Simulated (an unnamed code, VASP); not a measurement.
This is a calculation of Ag for the unnamed code.

Contents of input.yaml:

```yaml
crystal:
  lattice:
    - [1.4531386801, 0.8389700082, 7.1072779285]
    - [-1.4531386801, 0.8389700082, 7.1072779285]
    - [0.0, -1.6779400162, 7.1072779285]
  atoms:
    - { symbol: Ag, position: [0.222281, 0.222281, 0.222281] }
    - { symbol: Ag, position: [0.777719, 0.777719, 0.777719] }
    - { symbol: Ag, position: [0.0, 0.0, 0.0] }
hamiltonian:
  xc: r2scan
  pseudopotentials: { kind: paw }
kpoints:
  mp_grid: { grid: [10, 10, 10] }
scf:
  occupations: { method: fermi_dirac, width: 0.05 }
output:
  forces: true
  stress: true
  eigenvalues: true
```

Potentials or basis: unnamed-code PAW.

Command:

```sh
$ dft run input.yaml --threads 2 --pin off --max-ram 5632MiB --backend cpu --events-out ev --progress --plain --runs-dir out
```

Translate it to VASP 6.6.1. Potentials there: VASP PAW PBE potentials, release 64 (Ag).

As run (the cutoff follows the program's own potentials):

File POSCAR:

```
Ag
1.0
    1.4531386801      0.8389700082      7.1072779285
   -1.4531386801      0.8389700082      7.1072779285
    0.0000000000     -1.6779400162      7.1072779285
Ag
3
Direct
    0.2222810000      0.2222810000      0.2222810000
    0.7777190000      0.7777190000      0.7777190000
    0.0000000000      0.0000000000      0.0000000000
```

Contents of INCAR.step1:

```
SYSTEM = Ag
ALGO = Normal ; EDIFF = 1E-4
ENCUT = 520 ; GGA = PE
ISMEAR = -1 ; LASPH = .True.
LCHARG = .False. ; LREAL = .False.
LWAVE = .True. ; NBANDS = 24
NELM = 100 ; PREC = Accurate
SIGMA = 0.05
```

INCAR.step2

```
SYSTEM = Ag
ALGO = Normal ; EDIFF = 1E-6
ENCUT = 520 ; ISIF = 2
ISMEAR = -1 ; ISTART = 1
LASPH = .True. ; LCHARG = .False.
LMIXTAU = .True. ; LREAL = .False.
LWAVE = .False. ; METAGGA = R2SCAN
NBANDS = 24 ; NELM = 100
PREC = Accurate ; SIGMA = 0.05
```

File KPOINTS:

```
k-points
0
Gamma
  10 10 10
  0 0 0
```

Potentials or basis: VASP PAW PBE potentials, release 64 (Ag).

Run with:

```sh
$ cat potpaw_PBE.64/Ag/POTCAR > POTCAR
$ cp INCAR.step1 INCAR
$ mpirun -np 1 vasp_std > vasp.out
$ cp INCAR.step2 INCAR
$ mpirun -np 1 vasp_std > vasp.out
```

Both were run:

|  | VASP | unnamed code | unnamed code less VASP |
| --- | --- | --- | --- |
| gap on the k mesh at the Fermi level (eV) | none | none | - |
| pressure (GPa) | 0.3 | 0.2 | -0.13 |
| traceless stress, the component that is largest in VASP (GPa) | -0.39 | -0.39 | 0.000 |

VASP's potentials were made for PBE, not for r2SCAN. A gap of «none» marks a metal or a gap that the smearing closes. VASP's potentials hold 33 valence electrons a cell and the unnamed code's 57, so a difference there can come from the potentials and not from the codes.

Time and hardware:

- unnamed code: 8.7 s of wall time on 2 threads of an AMD EPYC 7R13 (Zen 3), started by `dft run input.yaml --threads 2 --pin off --max-ram 5632MiB --backend cpu --events-out ev --progress --plain --runs-dir out`.

Each time is that of a single run on a host shared with other jobs, which can slow it. A time includes anything else that the run computed. The unnamed code was a development build. These times show the scale of the cost.
